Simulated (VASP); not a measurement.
Crystal: ZnBr2.

```
Zn Br
1.0
     0.00000    3.34598    3.34598
     3.34598    0.00000    3.34598
     3.34598    3.34598    0.00000
Zn Br
1 2
Direct
  0.00000 0.00000 0.00000
  0.25000 0.25000 0.25000
  0.75000 0.75000 0.75000
```

Base run:

- Program: VASP 6.6.1
- Functional: r2SCAN
- Potentials or basis: VASP PAW PBE potentials, release 64 (Zn, Br)
- Cutoff: 550 eV
- k mesh: 4 × 4 × 4
- Occupations: fermi-dirac, width 0.02 eV
- Spin: no spin polarisation

Its results: band gap on the k mesh 0.17 eV (least direct gap 1.36 eV); pressure 0.0 GPa.

The run is repeated on the same cell with these changes: functional from r2SCAN to LDA; potentials or basis from VASP PAW PBE potentials, release 64 (Zn, Br) to VASP PAW LDA potentials, release 64 (Zn, Br); cutoff from 550 eV to 500 eV. What comes out?

Band gap on the k mesh zero (bands 13 and 14 overlap by 0.60 eV); pressure -3.1 GPa.

Caveats: some runs use coarse meshes; the structure was generated, so it needn't be the stable form of ZnBr2; semilocal functionals underestimate gaps, and a narrow one can read as zero (at least some runs); the PAW data sets were made with another functional, which shifts forces and pressure a little (at least some runs).

A k mesh can miss the band edges.

Wall-clock times with 3 atoms in the input: LDA single point, 15 s on one MPI rank of Intel Xeon (Emerald Rapids); r2SCAN single point, 27 s on one MPI rank of Intel Xeon 8481C. Launch command: `mpirun -np 1 vasp_std > vasp.out`. Each time covers all that its run computed. The hosts were shared with other jobs.
